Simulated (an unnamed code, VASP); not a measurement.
## One calculation of Co, two programs

```
Co
1.0
     2.45398    0.00000    0.00000
    -1.22699    2.12521    0.00000
     0.00000    0.00000    8.03395
Co
4
Direct
  0.66667 0.33333 0.75000
  0.00000 0.00000 0.50000
  0.33333 0.66667 0.25000
  0.00000 0.00000 0.00000
```

Change from the starting cell: volume scaled by 0.98.

Alike in both runs: task single point; functional LDA; k mesh 12 × 12 × 4; occupations fermi-dirac, width 0.05 eV; collinear spin.

|  | VASP | unnamed code |
| --- | --- | --- |
| version | VASP 6.6.1 | unnamed code |
| potentials or method | VASP PAW LDA potentials, release 64 (Co), cutoff 520 eV | all-electron LAPW, scalar-relativistic |

|  | VASP | unnamed code | unnamed code less VASP |
| --- | --- | --- | --- |
| gap on the k mesh at the Fermi level (eV) | none | none | - |
| pressure (GPa) | -11.8 | -10.8 | +0.98 |
| traceless stress, the component that is largest in VASP (GPa) | -2.09 | -2.36 | -0.278 |
| net moment per atom (μB) | 1.52 | 1.56 | +0.037 |
| size of the moment on the site where the two differ most (μB) | 1.51 | 1.59 | +0.075 |

LDA's correlation is that of Perdew and Zunger in VASP and of Perdew and Wang (1992) in the unnamed code. Site moments also hang on the region over which each program counts them. A gap of «none» marks a metal or a gap that the smearing closes. The unnamed code ran all-electron here, and VASP with PAW potentials.

Cost of the runs:

|  | VASP | unnamed code |
| --- | --- | --- |
| wall time | not given | 29 s |
| run on | 1 core | 4 threads |
| processor | Intel Xeon 6975P-C (Granite Rapids) | Arm Neoverse V1 |
| launch command | `mpirun -np 1 vasp_std > vasp.out` | `dft run input.yaml --threads 4 --pin off --max-ram 12288MiB --backend cpu --events-out ev --progress --plain --runs-dir out` |

Each time is that of a single run on a shared host, so it is rough. A time includes anything else that the run computed. The unnamed code was a development build. These times show the scale of the cost.
